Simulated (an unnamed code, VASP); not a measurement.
One calculation of Ti3Al, two programs

INCAR

```
PREC     = Accurate       # precision mode
ENCUT    = 520            # plane-wave cutoff, eV
EDIFF    = 1E-7           # SCF threshold, eV
ISMEAR   = 0              # smearing method
SIGMA    = 0.15           # smearing width, eV
LREAL    = False          # projectors in reciprocal space
LASPH    = True           # aspherical terms in the spheres
NELM     = 100            # most SCF steps
ALGO     = Fast           # electronic algorithm
ISIF     = 2              # what is computed and relaxed
LWAVE    = False          # write WAVECAR
LCHARG   = False          # write CHGCAR
GGA      = CA             # functional
NBANDS   = 28             # bands
```

The input KPOINTS:

```
regular mesh
0
Gamma
  15 15 6
```

POSCAR

```
Ti3Al
1.0
    2.8609400907      0.0000000000      0.0000000000
   -1.4304700453      2.4776467973      0.0000000000
    0.0000000000      0.0000000000      9.0513401041
Ti Al
3 1
Direct
    0.5548888054      0.3866096922      0.0000000000
    0.3720576830      0.6482095918      0.7515223620
    0.3720576830      0.6482095918      0.2484776380
    0.7275688275      0.3043057125      0.5000000000
```

Input for the unnamed code:

```yaml
crystal:
  lattice:
    - [2.8609400907, 0.0, 0.0]
    - [-1.4304700453, 2.4776467973, 0.0]
    - [0.0, 0.0, 9.0513401041]
  atoms:
    - { symbol: Ti, position: [0.5548888054, 0.3866096922, 0.0] }
    - { symbol: Ti, position: [0.372057683, 0.6482095918, 0.751522362] }
    - { symbol: Ti, position: [0.372057683, 0.6482095918, 0.248477638] }
    - { symbol: Al, position: [0.7275688275, 0.3043057125, 0.5] }
basis:
  ecutwfc: 520.0
kpoints:
  mp_grid: { grid: [15, 15, 6] }
hamiltonian:
  xc: lda
  pseudopotentials: { kind: paw, paw: { folder: soft_1 } }
scf:
  occupations: { method: gaussian, width: 0.15 }
output:
  forces: true
  stress: true
  eigenvalues: true
```

Change from the starting cell: mode 4 frozen in at -0.396 Å and mode 5 at +0.132 Å (largest displacements).

Alike in both runs: task single point; functional LDA; k mesh 15 × 15 × 6; occupations gaussian, width 0.15 eV; no spin polarisation.

```csv
,VASP,unnamed code
version,VASP 6.6.1,unnamed code
potentials or method,"VASP PAW LDA potentials, release 64 (Ti_sv, Al)","scalar-relativistic, plane waves, PAW"
plane-wave cutoff (eV),520,520
valence electrons in the cell,39,39
```

```tsv
	VASP	unnamed code	unnamed code less VASP
gap on the k mesh at the Fermi level (eV)	none	none	-
pressure (GPa)	-1.3	-1.3	-0.02
traceless stress, the component that is largest in VASP (GPa)	-1.66	-1.69	-0.026
rms of the force components (eV/Å)	0.276	0.275	-0.0012
```

The unnamed code warns that its potentials were made for another functional, while VASP's fit it. LDA's correlation is that of Perdew and Zunger in VASP and of Perdew and Wang (1992) in the unnamed code. Atom by atom the forces differ by 0.002 eV/Å (rms over components). A gap of «none» marks a metal or a gap that the smearing closes.

Cost of the runs:

- unnamed code: 78 s of wall time on 2 threads of an Arm Neoverse N1, started by `dft run input.yaml --threads 2 --pin off --max-ram 4096MiB --backend cpu --events-out ev --progress --plain --runs-dir out`.

Each run was timed once on a host shared with other jobs, which can slow it. A run may also have computed things that aren't shown. The unnamed code was a development build.
